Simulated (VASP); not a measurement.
A run of VASP 6.6.1 is set up as follows.

The input INCAR:

```
SYSTEM = TiAl6Ni5
PREC = Accurate
ENCUT = 520
EDIFF = 1E-6
ISMEAR = 0
SIGMA = 0.1
LREAL = .FALSE.
LASPH = .TRUE.
NELM = 100
ALGO = Fast
ISIF = 2
LWAVE = .FALSE.
LCHARG = .TRUE.
GGA = PE
LELF = .TRUE.
LVHAR = .TRUE.
NBANDS = 52
```

Contents of KPOINTS:

```
regular mesh
0
G
  14 14 2
  0 0 0
```

The input POSCAR:

```
TiAl6Ni5
1.0
    2.8911926279      0.0000000000      0.0000000000
    0.0000000000      2.8911926279      0.0000000000
    0.0000000000      0.0000000000     18.3607441018
Ti Al Ni
1 6 5
Direct
    0.5000000000      0.5000000000      0.0000000000
    0.0000000000      0.0000000000      0.7359742372
    0.0000000000      0.0000000000      0.5786893522
    0.0000000000      0.0000000000      0.4213106478
    0.0000000000      0.0000000000      0.2640257628
    0.0000000000      0.0000000000      0.1066102356
    0.0000000000      0.0000000000      0.8933897644
    0.5000000000      0.5000000000      0.6573807285
    0.5000000000      0.5000000000      0.5000000000
    0.5000000000      0.5000000000      0.3426192715
    0.5000000000      0.5000000000      0.1855861763
    0.5000000000      0.5000000000      0.8144138237
```

Potentials or basis: VASP PAW PBE potentials, release 64 (Ti_sv, Al, Ni).

The run is started by

```sh
$ cat potpaw_PBE.64/Ti_sv/POTCAR potpaw_PBE.64/Al/POTCAR potpaw_PBE.64/Ni/POTCAR > POTCAR
$ mpirun -np 1 vasp_std > vasp.out
```

Estimate the pressure.

0.0 GPa.

Predict the largest force.

0.005 eV/Å.

Predict the band gap on the k mesh.

zero (bands 40 and 41 overlap by 1.53 eV).

Forces in eV/Å, atoms in the order of the input:
```
Ti   0.000  0.000  0.000
Al   0.000  0.000  0.001
Al   0.000  0.000  0.001
Al   0.000  0.000 -0.001
Al   0.000  0.000 -0.001
Al   0.000  0.000  0.001
Al   0.000  0.000 -0.001
Ni   0.000  0.000 -0.004
Ni   0.000  0.000  0.000
Ni   0.000  0.000  0.004
Ni   0.000  0.000 -0.005
Ni   0.000  0.000  0.005
```

Spin polarisation is off, so any magnetic state and its effect on volume and gap are missing.

Run time: the PBE single point behind this (12 atoms in its input) took 16 min on one MPI rank of Intel Xeon Platinum 8488C (Sapphire Rapids). The host was shared with other jobs, which can slow a run.
